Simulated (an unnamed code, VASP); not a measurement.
**One calculation of Mo60S119, two programs**

```
Mo S
1.0
    15.61164    0.00000    0.00000
     0.00000   16.22410    0.00000
     0.00000    0.00000   12.08270
Mo S
60 119
Direct
  0.00037 0.22234 0.25142
  0.10054 0.05578 0.25118
  0.00014 0.11121 0.75027
  0.10018 0.27789 0.74973
  0.00057 0.55514 0.25039
  0.10124 0.38885 0.25084
  0.00015 0.44454 0.74965
  0.10016 0.61115 0.74956
  0.00032 0.88868 0.25082
  0.10068 0.72172 0.25035
  0.00013 0.77782 0.75007
  0.10014 0.94449 0.75019
  0.20080 0.22317 0.25088
  0.30028 0.05606 0.25069
  0.20017 0.11120 0.74988
  0.30021 0.27794 0.74944
  0.20198 0.55438 0.24841
  0.30341 0.39065 0.24568
  0.20026 0.44452 0.74935
  0.30017 0.61104 0.74930
  0.20049 0.88852 0.25098
  0.30075 0.72108 0.25057
  0.20015 0.77778 0.74971
  0.30014 0.94448 0.74995
  0.40013 0.22428 0.24862
  0.49999 0.05606 0.25069
  0.40012 0.11120 0.74971
  0.50003 0.27793 0.74943
  0.40012 0.55171 0.24550
  0.49686 0.39064 0.24566
  0.40012 0.44449 0.74954
  0.50008 0.61103 0.74930
  0.40014 0.88869 0.25090
  0.49951 0.72107 0.25057
  0.40013 0.77775 0.74955
  0.50012 0.94447 0.74995
  0.59946 0.22317 0.25087
  0.69972 0.05578 0.25117
  0.60007 0.11120 0.74987
  0.70004 0.27789 0.74973
  0.59826 0.55440 0.24838
  0.69902 0.38885 0.25081
  0.59998 0.44452 0.74934
  0.70009 0.61115 0.74955
  0.59978 0.88852 0.25097
  0.69959 0.72172 0.25033
  0.60012 0.77777 0.74970
  0.70010 0.94450 0.75018
  0.79989 0.22234 0.25142
  0.90014 0.05552 0.25118
  0.80009 0.11121 0.75027
  0.90012 0.27788 0.75003
  0.79968 0.55514 0.25038
  0.90013 0.38885 0.25123
  0.80009 0.44454 0.74964
  0.90013 0.61117 0.74985
  0.79995 0.88869 0.25081
  0.90013 0.72187 0.25033
  0.80012 0.77781 0.75007
  0.90012 0.94451 0.75037
  0.00007 0.22220 0.61989
  0.10004 0.05560 0.62000
  0.00034 0.11103 0.38135
  0.10084 0.27811 0.38135
  0.00023 0.22248 0.88025
  0.10027 0.05568 0.88034
  0.00027 0.11119 0.12119
  0.10027 0.27781 0.12113
  0.00008 0.55567 0.61949
  0.10018 0.38896 0.61940
  0.00102 0.44449 0.38100
  0.10178 0.61002 0.37949
  0.00022 0.55561 0.87991
  0.10025 0.38909 0.87974
  0.00040 0.44383 0.12080
  0.10054 0.61069 0.11994
  0.00007 0.88902 0.62007
  0.10003 0.72237 0.61960
  0.00043 0.77716 0.38049
  0.10044 0.94423 0.38100
  0.00020 0.88889 0.88045
  0.10025 0.72216 0.88000
  0.00038 0.77758 0.12048
  0.10048 0.94447 0.12099
  0.20018 0.22229 0.61950
  0.30009 0.05558 0.61968
  0.20084 0.11195 0.38110
  0.30291 0.28224 0.37878
  0.20027 0.22243 0.87984
  0.30019 0.05566 0.88007
  0.20020 0.11167 0.12085
  0.29943 0.27919 0.11832
  0.20015 0.55559 0.61918
  0.30046 0.38911 0.61897
  0.20544 0.44445 0.37867
  0.30275 0.60646 0.37850
  0.20017 0.55561 0.87964
  0.30016 0.38901 0.87960
  0.20099 0.44299 0.11821
  0.30179 0.61083 0.11810
  0.20007 0.88902 0.61981
  0.30010 0.72221 0.61930
  0.20073 0.77670 0.38078
  0.30033 0.94468 0.38090
  0.20023 0.88881 0.88017
  0.30019 0.72209 0.87967
  0.20078 0.77744 0.12060
  0.30024 0.94451 0.12080
  0.40012 0.22230 0.61930
  0.50014 0.05557 0.61969
  0.40013 0.11306 0.37978
  0.49735 0.28225 0.37876
  0.40012 0.22234 0.87976
  0.50006 0.05565 0.88006
  0.40013 0.11154 0.12018
  0.50083 0.27917 0.11830
  0.40012 0.55521 0.61890
  0.49977 0.38911 0.61895
  0.49750 0.60646 0.37852
  0.40013 0.55558 0.87952
  0.50008 0.38900 0.87958
  0.40014 0.44425 0.11408
  0.49846 0.61083 0.11811
  0.40013 0.88902 0.61967
  0.50015 0.72221 0.61931
  0.40014 0.77706 0.38093
  0.49995 0.94469 0.38089
  0.40013 0.88877 0.88005
  0.50008 0.72209 0.87967
  0.40014 0.77751 0.12080
  0.50003 0.94451 0.12079
  0.60006 0.22229 0.61949
  0.70020 0.05561 0.61998
  0.59943 0.11195 0.38110
  0.69942 0.27812 0.38133
  0.59997 0.22242 0.87984
  0.69997 0.05568 0.88034
  0.60006 0.11167 0.12083
  0.69998 0.27780 0.12111
  0.60010 0.55559 0.61916
  0.70005 0.38896 0.61939
  0.59484 0.44448 0.37861
  0.69847 0.61002 0.37946
  0.60008 0.55560 0.87963
  0.69998 0.38909 0.87973
  0.59928 0.44300 0.11817
  0.69972 0.61070 0.11990
  0.60019 0.88901 0.61980
  0.70023 0.72236 0.61958
  0.59954 0.77670 0.38077
  0.69982 0.94423 0.38100
  0.60003 0.88880 0.88017
  0.70001 0.72215 0.88000
  0.59948 0.77743 0.12059
  0.69979 0.94448 0.12097
  0.80017 0.22221 0.61989
  0.90012 0.05561 0.62018
  0.79992 0.11104 0.38134
  0.90013 0.27788 0.38150
  0.80000 0.22248 0.88025
  0.90011 0.05570 0.88054
  0.80000 0.11119 0.12118
  0.90014 0.27766 0.12126
  0.80018 0.55567 0.61951
  0.90012 0.38890 0.61964
  0.79923 0.44448 0.38098
  0.90012 0.61068 0.38027
  0.80003 0.55560 0.87990
  0.90012 0.38912 0.88000
  0.79987 0.44383 0.12078
  0.90013 0.61063 0.12038
  0.80018 0.88901 0.62006
  0.90013 0.72236 0.61983
  0.79983 0.77716 0.38048
  0.90014 0.94410 0.38098
  0.80005 0.88888 0.88043
  0.90013 0.72220 0.88024
  0.79989 0.77759 0.12047
  0.90014 0.94441 0.12087
```

Alike in both runs: functional PBE; k mesh 1 × 1 × 1; occupations fermi-dirac, width 0.01 eV; no spin polarisation.

The unnamed code relaxed the structure, and its values are those at the end. VASP's run is a single point on that final structure, the one shown.

|  | VASP | unnamed code |
| --- | --- | --- |
| version | VASP 6.6.1 | unnamed code |
| potentials or method | VASP PAW PBE potentials, release 64 (Mo_sv, S) | plane-wave PAW DFT |
| plane-wave cutoff (eV) | 400 | 420 |
| valence electrons in the cell | 1554 | 1554 |

|  | VASP | unnamed code | unnamed code less VASP |
| --- | --- | --- | --- |
| rms of the force components (eV/Å) | 0.006 | 0.002 | -0.0047 |

Time and hardware:

- unnamed code: 8.5 s of wall time on 1 NVIDIA H100 GPU, with 4 threads of an AMD EPYC 7R13 (Zen 3).

Each time is that of a single run on a shared host, so it is rough. The unnamed code's time covers its whole relaxation, of 5 steps. The unnamed code was a development build.
